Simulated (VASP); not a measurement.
# Au (P6_3/mmc) in VASP: a series of runs, part 2 of 2

VASP 6.6.1.

## Step 4: Single point, PBE (18.84 Å³/atom)

This run uses another cell than the first one, of 18.84 Å³/atom.

The input, INCAR:

```
SYSTEM = Au
PREC = Accurate
ENCUT = 500
EDIFF = 1E-6
ISMEAR = -1
SIGMA = 0.05
LREAL = .FALSE.
LASPH = .TRUE.
NELM = 120
ALGO = Normal
ISIF = 2
LWAVE = .FALSE.
LCHARG = .FALSE.
GGA = PE
NBANDS = 18
GGA_COMPAT = .FALSE.
```

The input, KPOINTS:

```
regular mesh
0
G
  18 18 10
  0 0 0
```

The input, POSCAR:

```
Au
1.0
    2.9568771850      0.0000000000      0.0000000000
   -1.4784385925      2.5607307581      0.0000000000
    0.0000000000      0.0000000000      4.9757105734
Au
2
Direct
    0.3333333333      0.6666666667      0.7500000000
    0.6666666667      0.3333333333      0.2500000000
```

The run is started by

```console
$ cat potpaw_PBE.64/Au/POTCAR > POTCAR
$ mpirun -np 1 vasp_std > vasp.out
```

It took 50 s on 1 thread of Intel Xeon 8259CL, shared host; peak memory 0.24 GiB.

Results (log left out):

```
Free energy            : -6.3978 eV
Pressure               : -5.5 GPa
Band gap on the k mesh : zero (bands 11 and 12 overlap by 6.28 eV)
```

Stress tensor (GPa, compression positive):
```
-5.60  0.00  0.00
 0.00 -5.60  0.00
 0.00  0.00 -5.35
```

Levels at points of the mesh, in eV from the Fermi level:
| k point | band 8 | band 9 | band 10 | band 11 | band 12 | band 13 | band 14 | band 15 |
| --- | --- | --- | --- | --- | --- | --- | --- | --- |
| (0.00, 0.00, 0.00) | -3.20 | -3.20 | -2.07 | -2.07 | -0.65 | 2.22 | 14.65 | 15.60 |
| (0.50, 0.00, 0.00) | -1.88 | -1.80 | -1.65 | 0.41 | 1.39 | 5.51 | 6.67 | 6.98 |
| (0.00, 0.00, 0.50) | -4.09 | -2.45 | -2.45 | -2.45 | -2.45 | 9.97 | 9.97 | 14.90 |
| (0.50, 0.00, 0.50) | -2.22 | -1.71 | -1.71 | 0.71 | 0.71 | 3.49 | 3.49 | 12.77 |

Caveat: the cell stands under tension; spin-orbit coupling is left out, which moves the levels of the heavy elements.

## Step 5: Relaxation of the atoms, PBE (18.48 Å³/atom)

This run uses another cell than the first one, of 18.48 Å³/atom.

The input, INCAR:

```
SYSTEM = Au
ALGO = Normal
EDIFF = 1E-6
EDIFFG = -0.02
ENCUT = 520
GGA = PE
IBRION = 2
ISIF = 2
ISMEAR = -1
LASPH = .True.
LCHARG = .False.
LREAL = .False.
LWAVE = .False.
NELM = 80
NSW = 80
PREC = Accurate
SIGMA = 0.05
```

The input, KPOINTS:

```
k-points
0
Gamma
  18 18 10
  0 0 0
```

The input, POSCAR:

```
Au
1.0
    2.9381622711      0.0000000000      0.0000000000
   -1.4690811356      2.5445231672      0.0000000000
    0.0000000000      0.0000000000      4.9442178906
Au
2
Direct
    0.3333333333      0.6666666667      0.7500000000
    0.6666666667      0.3333333333      0.2500000000
```

The run is started by

```console
$ cat potpaw_PBE.64/Au/POTCAR > POTCAR
$ mpirun -np 1 vasp_std > vasp.out
```

Run time: 1.8 min. Hardware: 1 thread of Oxide Virtual Turin-like, shared host; peak memory 0.2 GiB.

The run converged. Its results:

```
Free energy             : -6.4172 eV
Pressure after relaxing : -3.4 GPa
Band gap on the k mesh  : zero (bands 11 and 12 overlap by 6.41 eV)
```

Stress tensor (GPa, compression positive):
```
-3.45  0.00  0.00
 0.00 -3.45  0.00
 0.00  0.00 -3.37
```

Final structure:
```
Au
1.0
     2.93816    0.00000    0.00000
    -1.46908    2.54452    0.00000
     0.00000    0.00000    4.94422
Au
2
Direct
  0.33333 0.66667 0.75000
  0.66667 0.33333 0.25000
```

Levels at points of the mesh, in eV from the Fermi level:
```tsv
k point	band 9	band 10	band 11	band 12	band 13	band 14
(0.00, 0.00, 0.00)	-3.27	-2.09	-2.09	-0.74	2.30	14.65
(0.50, 0.00, 0.00)	-1.81	-1.65	0.40	1.43	5.56	6.80
(0.00, 0.00, 0.50)	-2.49	-2.49	-2.49	-2.49	10.09	10.09
(0.50, 0.00, 0.50)	-1.72	-1.72	0.66	0.66	3.59	3.59
```

Caveat: spin-orbit coupling is left out, which moves the levels of the heavy elements.

## Step 6: Relaxation of the atoms, PBE (z stretched by +3 %)

The input, INCAR:

```
SYSTEM = Au
PREC = Accurate ; ENCUT = 520
EDIFF = 1E-7 ; ISMEAR = -1
SIGMA = 0.05 ; LREAL = .False.
LASPH = .True. ; NELM = 80
ALGO = Normal ; ISIF = 2
LWAVE = .False. ; LCHARG = .False.
GGA = PE ; IBRION = 2
NSW = 80 ; EDIFFG = -0.02
```

The input, KPOINTS:

```
regular mesh
0
Gamma
  18 18 10
  0 0 0
```

The input, POSCAR:

```
Au
1.0
    2.9000000000      0.0000000000      0.0000000000
   -1.4500000000      2.5114736710      0.0000000000
    0.0000000000      0.0000000000      5.0264000000
Au
2
Direct
    0.3333333333      0.6666666667      0.7500000000
    0.6666666667      0.3333333333      0.2500000000
```

Potentials or basis: VASP PAW PBE potentials, release 64 (Au).

The run is started by

```console
$ cat potpaw_PBE.64/Au/POTCAR > POTCAR
$ mpirun -np 1 vasp_std > vasp.out
```

Run time: 1.7 min. Hardware: 1 thread of Oxide Virtual Turin-like, shared host; peak memory 0.21 GiB.

It converged, with:

```
Free energy             : -6.4198 eV
Pressure after relaxing : -2.0 GPa
Band gap on the k mesh  : zero (bands 11 and 12 overlap by 6.53 eV)
```

Stress tensor (GPa, compression positive):
```
-1.42  0.00  0.00
 0.00 -1.42  0.00
 0.00  0.00 -3.06
```

Final structure:
```xyz
2
Lattice="2.9000 0.0000 0.0000 -1.4500 2.5115 0.0000 0.0000 0.0000 5.0264" Properties=species:S:1:pos:R:3 pbc="T T T"
Au    0.0000    1.6743    3.7698
Au    1.4500    0.8372    1.2566
```

Levels at points of the mesh, in eV from the Fermi level:
| k point | band 9 | band 10 | band 11 | band 12 | band 13 | band 14 |
| --- | --- | --- | --- | --- | --- | --- |
| (0.00, 0.00, 0.00) | -3.22 | -2.15 | -2.15 | -1.01 | 1.95 | 14.78 |
| (0.50, 0.00, 0.00) | -1.77 | -1.64 | 0.44 | 1.56 | 5.36 | 6.69 |
| (0.00, 0.00, 0.50) | -2.54 | -2.54 | -2.54 | -2.54 | 9.47 | 9.47 |
| (0.50, 0.00, 0.50) | -1.69 | -1.69 | 0.63 | 0.63 | 3.67 | 3.67 |

Caveat: the cell differs from its parent crystal (z stretched by +3 %); spin-orbit coupling is left out, which moves the levels of the heavy elements.

## Step 7: Overview

```tsv
task	cell	cutoff (eV)	gap on the mesh (eV)	pressure (GPa)
single point	a = 2.900, b = 2.900, c = 5.026 Å, angles 90.0, 90.0, 120.0°, 2 atoms	500	none	-2.0
single point	a = 2.938, b = 2.938, c = 4.944 Å, angles 90.0, 90.0, 120.0°, 2 atoms	500	none	-3.4
single point	a = 2.957, b = 2.957, c = 4.976 Å, angles 90.0, 90.0, 120.0°, 2 atoms	500	none	-5.5
relaxation of the atoms	atoms relaxed from a = 2.938, b = 2.938, c = 4.944 Å, angles 90.0, 90.0, 120.0°, 2 atoms	520	none	-3.4
relaxation of the atoms	atoms relaxed from a = 2.900, b = 2.900, c = 5.026 Å, angles 90.0, 90.0, 120.0°, 2 atoms	520	none	-2.0
```

Alike in all rows: level PBE; potentials or basis VASP PAW PBE potentials, release 64 (Au); no spin polarisation; k mesh 18 × 18 × 10; smearing fermi-dirac 0.05 eV.

Caveats: spin-orbit coupling is left out, which moves the levels of the heavy elements; the cell stands under tension (at least some runs).

Absolute energies hang on the potentials; compare differences alone.
